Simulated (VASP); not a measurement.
# BaF2 (Fm-3m) in VASP: notebook

The runs below take BaF2 through single point, with LDA, PBE.

Everything below comes from runs of VASP 6.6.1. Logs are shortened: lines on timing, memory, paths and dates and some standing lists are left out, and cuts for length are marked.

### 1 The cell of the first run

The structure is cubic, space group Fm-3m (No. 225). The conventional cell has a = 6.005 Å, b = 6.005 Å, c = 6.005 Å, α = 90.00°, β = 90.00°, γ = 90.00°. Within 3.4 Å of Ba (site symmetry m-3m) lie 8 F at 2.60 Å. F (site symmetry -43m) has 4 Ba at 2.60 Å and 6 F at 3.00 Å within 3.4 Å.

### 2 Single point, LDA (strained)

Input file INCAR:

```
ALGO = Normal
EDIFF = 1E-6
ENCUT = 1350
GGA = CA
GGA_COMPAT = False
ISIF = 2
ISMEAR = 0
LASPH = True
LCHARG = False
LREAL = False
LWAVE = False
NBANDS = 19
NELM = 120
PREC = Accurate
SIGMA = 0.02
```

Input file KPOINTS:

```
k-points
0
Gamma
  6 6 6
```

Input file POSCAR:

```
BaF2
1.0
    0.0000000000      3.0024604260      3.0024604260
    3.0024604260      0.0000000000      3.0024604260
    3.0024604260      3.0024604260      0.0000000000
Ba F
1 2
Direct
    0.0000000000      0.0000000000      0.0000000000
    0.2500000000      0.2500000000      0.2500000000
    0.7500000000      0.7500000000      0.7500000000
```

Potentials or basis: VASP PAW LDA potentials, release 64 (Ba_sv, F_h).

Started as:

```
cat potpaw_LDA.64/Ba_sv/POTCAR potpaw_LDA.64/F_h/POTCAR > POTCAR
mpirun -np 1 vasp_std > vasp.out
```

OUTCAR:

```text
EDIFF = 1E-6
   ENCUT = 1350
   GGA = CA
   ISIF = 2
   ISMEAR = 0
   LASPH = True
   LREAL = False
   NELM = 120
   PREC = Accurate

 ion  position               nearest neighbor table
   1  0.000  0.000  0.000-   2 2.60   3 2.60   3 2.60   3 2.60   3 2.60   2 2.60   2 2.60   2 2.60

   2  0.250  0.250  0.250-   1 2.60   1 2.60   1 2.60   1 2.60
   3  0.750  0.750  0.750-   1 2.60   1 2.60   1 2.60   1 2.60

  LATTYP: Found a face centered cubic cell.
 ALAT       =     6.0049208520

  Lattice vectors:

 A1 = (   0.0000000000,   3.0024604260,   3.0024604260)
 A2 = (   3.0024604260,   0.0000000000,   3.0024604260)
 A3 = (   3.0024604260,   3.0024604260,   0.0000000000)

Analysis of symmetry for initial positions (statically):
=====================================================================
 Subroutine PRICEL returns:
 Original cell was already a primitive cell.

 Routine SETGRP: Setting up the symmetry group for a
 face centered cubic supercell.

 Subroutine GETGRP returns: Found 48 space group operations
 (whereof 48 operations were pure point group operations)
 out of a pool of 48 trial point group operations.

The static configuration has the point symmetry O_h .

Analysis of symmetry for dynamics (positions and initial velocities):
=====================================================================
 Subroutine PRICEL returns:
 Original cell was already a primitive cell.

 Routine SETGRP: Setting up the symmetry group for a
 face centered cubic supercell.

 Subroutine GETGRP returns: Found 48 space group operations
 (whereof 48 operations were pure point group operations)
 out of a pool of 48 trial point group operations.

The dynamic configuration has the point symmetry O_h .

 Subroutine INISYM returns: Found 48 space group operations
 (whereof 48 operations are pure point group operations),
 and found     1 'primitive' translations

----------------------------------------------------------------------------------------

                                     Primitive cell

  volume of cell :      54.1330

  direct lattice vectors                    reciprocal lattice vectors
     0.000000000  3.002460426  3.002460426    -0.166530088  0.166530088  0.166530088
     3.002460426  0.000000000  3.002460426     0.166530088 -0.166530088  0.166530088
     3.002460426  3.002460426  0.000000000     0.166530088  0.166530088 -0.166530088

  length of vectors
     4.246120255  4.246120255  4.246120255     0.288438574  0.288438574  0.288438574

  position of ions in fractional coordinates (direct lattice)
     0.000000000  0.000000000  0.000000000
     0.250000000  0.250000000  0.250000000
     0.750000000  0.750000000  0.750000000

  ion indices of the primitive-cell ions
   primitive index   ion index
                 1           1
                 2           2
                 3           3

----------------------------------------------------------------------------------------

 KPOINTS: k-points

Automatic generation of k-mesh.
 Grid dimensions read from file:
 generate k-points for:    6    6    6

 Generating k-lattice:

  Cartesian coordinates                     Fractional coordinates (reciprocal lattice)
    -0.027755015  0.027755015  0.027755015     0.166666667  0.000000000  0.000000000
     0.027755015 -0.027755015  0.027755015     0.000000000  0.166666667  0.000000000
     0.027755015  0.027755015 -0.027755015     0.000000000  0.000000000  0.166666667

  Length of vectors
     0.048073096  0.048073096  0.048073096

  Shift w.r.t. Gamma in fractional coordinates (k-lattice)
     0.000000000  0.000000000  0.000000000

 Subroutine IBZKPT returns following result:
 ===========================================

 Found     16 irreducible k-points:

 Following reciprocal coordinates:
            Coordinates               Weight
  0.000000  0.000000  0.000000      1.000000
  0.166667  0.000000  0.000000      8.000000
  0.333333  0.000000  0.000000      8.000000
  0.500000  0.000000  0.000000      4.000000
  0.166667  0.166667  0.000000      6.000000
  0.333333  0.166667  0.000000     24.000000
[... 8 lines left out ...]
 -0.333333  0.333333  0.166667     24.000000
 -0.333333  0.500000  0.166667     12.000000
   k-points           NKPTS =     16   k-points in BZ     NKDIM =     16   number of bands    NBANDS=     19
   number of dos      NEDOS =    301   number of ions     NIONS =      3
   total plane-waves  NPLWV = 157464
   dimension x,y,z NGX =    54 NGY =   54 NGZ =   54
   dimension x,y,z NGXF=   108 NGYF=  108 NGZF=  108
   ions per type =               1   2
   NGX,Y,Z   is equivalent  to a cutoff of  21.14, 21.14, 21.14 a.u.
   NGXF,Y,Z  is equivalent  to a cutoff of  42.28, 42.28, 42.28 a.u.
 SYSTEM =  unknown system
   PREC   = accura    normal or accurate (medium, high low for compatibility)
   ISTART =      0    job   : 0-new  1-cont  2-samecut
   ICHARG =      2    charge: 1-file 2-atom 10-const
   ISPIN  =      1    spin polarized calculation?
   LNONCOLLINEAR =      F non collinear calculations
   LSORBIT =      F    spin-orbit coupling
   LASPH  =      T    aspherical Exc in radial PAW
   ENCUT  = 1350.0 eV  99.22 Ry    9.96 a.u.  12.72 12.72 12.72*2*pi/ulx,y,z
   NELM   =    120;   NELMIN=  2; NELMDL= -5     # of ELM steps
   EDIFF  = 0.1E-05   stopping-criterion for ELM
   LREAL  =      F    real-space projection
   EDIFFG = 0.1E-04   stopping-criterion for IOM
   NSW    =      0    number of steps for IOM
   IBRION =     -1    ionic relax: 0-MD 1-quasi-New 2-CG
   NFREE  =      0    steps in history (QN), initial steepest desc. (CG)
   ISIF   =      2    stress and relaxation
   ISYM   =      2    0-nonsym 1-usesym 2-fastsym
   POTIM  = 0.5000    time-step for ionic-motion
   TEBEG  =    0.0;   TEEND  =   0.0 temperature during run
   PSTRESS=    0.0 pullay stress
   NELECT =      24.0000    total number of electrons
   NUPDOWN=      -1.0000    fix difference up-down
   EMIN   =  10.00;   EMAX   =-10.00  energy-range for DOS
   EFERMI =   0.00;   METHOD = LEGACY
   ISMEAR =     0;   SIGMA  =   0.02  broadening in eV -4-tet -1-fermi 0-gaus
   EFERMI_NEDOS =   21; number of points for ismear=-14 and -15
   IALGO  =     38    algorithm
   IMIX   =      4    mixing-type and parameters
     AMIX     =   0.40;   BMIX     =  1.00
     AMIX_MAG =   1.60;   BMIX_MAG =  1.00
  volume/ion in A,a.u.               =      18.04       121.77
  Fermi-wavevector in a.u.,A,eV,Ry     =   1.248316  2.358976 21.201869  1.558293
  Thomas-Fermi vector in A             =   2.382408
   LORBIT       =      0    0 simple, 1 ext, 2 COOP (PROOUT), +10 PAW based schemes
   GGA     = CA    functional components
   LHFCALC =     F    Hartree Fock is set to
   AEXX    =    0.0000 exact exchange contribution
   IVDW    =     0    specifies the selected vdW correction
   LEPSILON=     F    determine dielectric tensor
   LRPA    =     F    only Hartree local field effects (RPA)
 non-spin polarized calculation
 Gauss-broadening in eV      SIGMA  =   0.02
  energy-cutoff  :     1350.00
  volume of cell :       54.13
 maximum number of plane-waves:      6116
 NGX is ok and might be reduce to    54

 number of electron      24.0000002 magnetization

 Free energy of the ion-electron system (eV)
  ---------------------------------------------------
  ext. energy  EPLUGINS =         0.00000000
  ---------------------------------------------------
  free energy    TOTEN  =       -18.61607983 eV

  energy without entropy =      -18.61607983  energy(sigma->0) =      -18.61607983

 E-fermi :  -1.6306     XC(G=0):  -9.7792

 val. band max:       -1.7268153137   @ k =  -0.3333   0.1667   0.0000
 cond. band min:       5.0837691079   @ k =   0.0000   0.0000   0.0000
 fundamental gap:      6.8105844216
 Fermi energy:        -1.6305636076

 k-point     1 :       0.0000    0.0000    0.0000
  band No.  band energies     occupation
      1     -24.4594      2.00000
      2     -20.3760      2.00000
      3     -20.1685      2.00000
      4      -9.1441      2.00000
      5      -9.1441      2.00000
      6      -9.1441      2.00000
[... 11 lines left out ...]
     18      10.3943      0.00000
     19      13.9864      0.00000

 k-point     2 :       0.1667    0.0000    0.0000
  band No.  band energies     occupation
      1     -24.3754      2.00000
      2     -20.4157      2.00000
      3     -20.2764      2.00000
      4      -9.2187      2.00000
      5      -9.2109      2.00000
      6      -9.2109      2.00000
[... 11 lines left out ...]
     18      10.4139      0.00000
     19      12.9392      0.00000

 k-point     3 :       0.3333    0.0000    0.0000
  band No.  band energies     occupation
      1     -24.1905      2.00000
      2     -20.5944      2.00000
      3     -20.4104      2.00000
      4      -9.3359      2.00000
      5      -9.3359      2.00000
      6      -9.3340      2.00000
[... 11 lines left out ...]
     18      10.4961      0.00000
     19      12.2721      0.00000

 k-point     4 :       0.5000    0.0000    0.0000
  band No.  band energies     occupation
      1     -24.0875      2.00000
      2     -20.7288      2.00000
      3     -20.4432      2.00000
      4      -9.3947      2.00000
      5      -9.3947      2.00000
      6      -9.3786      2.00000
[... 231 lines left out ...]
     18      11.4215      0.00000
     19      13.2910      0.00000

 k-point    15 :      -0.3333    0.3333    0.1667
  band No.  band energies     occupation
      1     -23.9843      2.00000
      2     -20.7048      2.00000
      3     -20.6319      2.00000
      4      -9.6954      2.00000
      5      -9.3315      2.00000
      6      -9.3283      2.00000
[... 11 lines left out ...]
     18      12.2113      0.00000
     19      13.0755      0.00000

 k-point    16 :      -0.3333    0.5000    0.1667
  band No.  band energies     occupation
      1     -23.9477      2.00000
      2     -20.7663      2.00000
      3     -20.6253      2.00000
      4      -9.7811      2.00000
      5      -9.5333      2.00000
      6      -9.0830      2.00000
[... 11 lines left out ...]
     18      13.4554      0.00000
     19      13.8037      0.00000

------------------------ aborting loop because EDIFF is reached ----------------------------------------

  FORCE on cell =-STRESS in cart. coord.  units (eV):
  Direction    XX          YY          ZZ          XY          YZ          ZX
  --------------------------------------------------------------------------------------
  -------------------------------------------------------------------------------------
  Total        1.0670028      1.0670028      1.0670028      0.0000000      0.0000000      0.0000000
  in kB       31.5801550     31.5801550     31.5801550      0.0000000      0.0000000      0.0000000
  external PRESSURE =      31.5801550 kB  Pullay stress =       0.0000000 kB

 VOLUME and BASIS-vectors are now :
 -----------------------------------------------------------------------------
  energy-cutoff  :     1350.00
  volume of cell :       54.13
      direct lattice vectors                 reciprocal lattice vectors
     0.000000000  3.002460426  3.002460426    -0.166530088  0.166530088  0.166530088
     3.002460426  0.000000000  3.002460426     0.166530088 -0.166530088  0.166530088
     3.002460426  3.002460426  0.000000000     0.166530088  0.166530088 -0.166530088

 POSITION                                       TOTAL-FORCE (eV/Angst)
 -----------------------------------------------------------------------------------
      0.00000      0.00000      0.00000         0.000000     -0.000000      0.000000
      1.50123      1.50123      1.50123         0.000000      0.000000      0.000000
      4.50369      4.50369      4.50369        -0.000000     -0.000000     -0.000000
 -----------------------------------------------------------------------------------
    total drift:                                0.000000      0.000000      0.000000

  FREE ENERGIE OF THE ION-ELECTRON SYSTEM (eV)
  ---------------------------------------------------
  free  energy   TOTEN  =       -18.6160798261 eV

  energy  without entropy=      -18.6160798261  energy(sigma->0) =      -18.61607983
```

It took 1.7 min on 1 thread of Intel Xeon Platinum 8259CL at 2.50GHz (Skylake/Cascade Lake), shared host; peak memory 0.33 GiB.

What came out:

```yaml
Free_energy: -18.6161 eV
Pressure: 3.2 GPa
Band_gap_on_the_k_mesh: 6.81 eV (least direct gap 6.93 eV)
```

Levels at points of the mesh, in eV from the valence-band top:
```
           k point  band 9  band 10  band 11  band 12  band 13  band 14  band 15  band 16
(0.00, 0.00, 0.00)   -1.86    -0.12    -0.12    -0.12     6.81     9.42     9.42    12.12
(0.50, 0.00, 0.00)   -0.81    -0.34    -0.14    -0.14     9.44     9.44     9.55     9.73
(0.50, 0.50, 0.00)   -0.50    -0.23    -0.22    -0.22     7.16     9.39    11.25    12.74
```

Caveat: the cell differs from its parent crystal (strained); the cell stands under pressure; spin-orbit coupling is left out, which moves the levels of the heavy elements. A k mesh can miss the band edges.

### 3 Single point, PBE (19.70 Å³/atom)

This run uses another cell than the first one, of 19.70 Å³/atom.

Input file INCAR:

```
PREC = Accurate
ENCUT = 1350
EDIFF = 1E-6
ISMEAR = 0
SIGMA = 0.02
LREAL = False
LASPH = True
NELM = 120
ALGO = Normal
ISIF = 2
LWAVE = False
LCHARG = False
GGA = PE
NBANDS = 19
GGA_COMPAT = False
```

Input file KPOINTS:

```
regular mesh
0
Gamma
  6 6 6
```

Input file POSCAR:

```
BaF2
1.0
    0.0000000000      3.0914533338      3.0914533338
    3.0914533338      0.0000000000      3.0914533338
    3.0914533338      3.0914533338      0.0000000000
Ba F
1 2
Direct
    0.0000000000      0.0000000000      0.0000000000
    0.2500000000      0.2500000000      0.2500000000
    0.7500000000      0.7500000000      0.7500000000
```

Potentials or basis: VASP PAW PBE potentials, release 64 (Ba_sv, F_h).

Started as:

```
cat potpaw_PBE.64/Ba_sv/POTCAR potpaw_PBE.64/F_h/POTCAR > POTCAR
mpirun -np 1 vasp_std > vasp.out
```

OUTCAR:

```text
PREC = Accurate
   ENCUT = 1350
   EDIFF = 1E-6
   ISMEAR = 0
   LREAL = False
   LASPH = True
   NELM = 120
   ISIF = 2
   GGA = PE

 ion  position               nearest neighbor table
   1  0.000  0.000  0.000-   3 2.68   3 2.68   3 2.68   2 2.68   3 2.68   2 2.68   2 2.68   2 2.68

   2  0.250  0.250  0.250-   1 2.68   1 2.68   1 2.68   1 2.68
   3  0.750  0.750  0.750-   1 2.68   1 2.68   1 2.68   1 2.68

  LATTYP: Found a face centered cubic cell.
 ALAT       =     6.1829066676

  Lattice vectors:
[... 533 lines left out ...]

  FORCE on cell =-STRESS in cart. coord.  units (eV):
  Direction    XX          YY          ZZ          XY          YZ          ZX
  --------------------------------------------------------------------------------------
  -------------------------------------------------------------------------------------
  Total        1.0243766      1.0243766      1.0243766      0.0000000      0.0000000      0.0000000
  in kB       27.7748780     27.7748780     27.7748780      0.0000000      0.0000000      0.0000000
  external PRESSURE =      27.7748780 kB  Pullay stress =       0.0000000 kB

 VOLUME and BASIS-vectors are now :
 -----------------------------------------------------------------------------
  energy-cutoff  :     1350.00
  volume of cell :       59.09
      direct lattice vectors                 reciprocal lattice vectors
     0.000000000  3.091453334  3.091453334    -0.161736228  0.161736228  0.161736228
     3.091453334  0.000000000  3.091453334     0.161736228 -0.161736228  0.161736228
     3.091453334  3.091453334  0.000000000     0.161736228  0.161736228 -0.161736228

 POSITION                                       TOTAL-FORCE (eV/Angst)
 -----------------------------------------------------------------------------------
      0.00000      0.00000      0.00000         0.000000      0.000000     -0.000000
      1.54573      1.54573      1.54573         0.000000      0.000000     -0.000000
      4.63718      4.63718      4.63718        -0.000000     -0.000000      0.000000
 -----------------------------------------------------------------------------------
    total drift:                                0.000000      0.000000      0.000000

  FREE ENERGIE OF THE ION-ELECTRON SYSTEM (eV)
  ---------------------------------------------------
  free  energy   TOTEN  =       -17.1155885834 eV

  energy  without entropy=      -17.1155885834  energy(sigma->0) =      -17.11558858
```

stdout:

```text
POSCAR found type information on POSCAR BaF
 POSCAR found :  2 types and       3 ions
 scaLAPACK will be used
 LDA part: xc-table for (Slater+PW92), standard interpolation
 POSCAR, INCAR and KPOINTS ok, starting setup
 FFT: planning ... GRIDC
 FFT: planning ... GRID_SOFT
 FFT: planning ... GRID
 WAVECAR not read
 entering main loop
```

Wall time 68 s (1 thread of AMD EPYC 7R13 (Zen 3), shared host); peak memory 0.39 GiB.

Results:

```yaml
Free_energy: -17.1156 eV
Pressure: 2.8 GPa
Band_gap_on_the_k_mesh: 6.82 eV (least direct gap 6.89 eV)
```

Caveat: spin-orbit coupling is left out, which moves the levels of the heavy elements. Expect the measured gap to be larger: semilocal functionals such as PBE lack the derivative discontinuity.
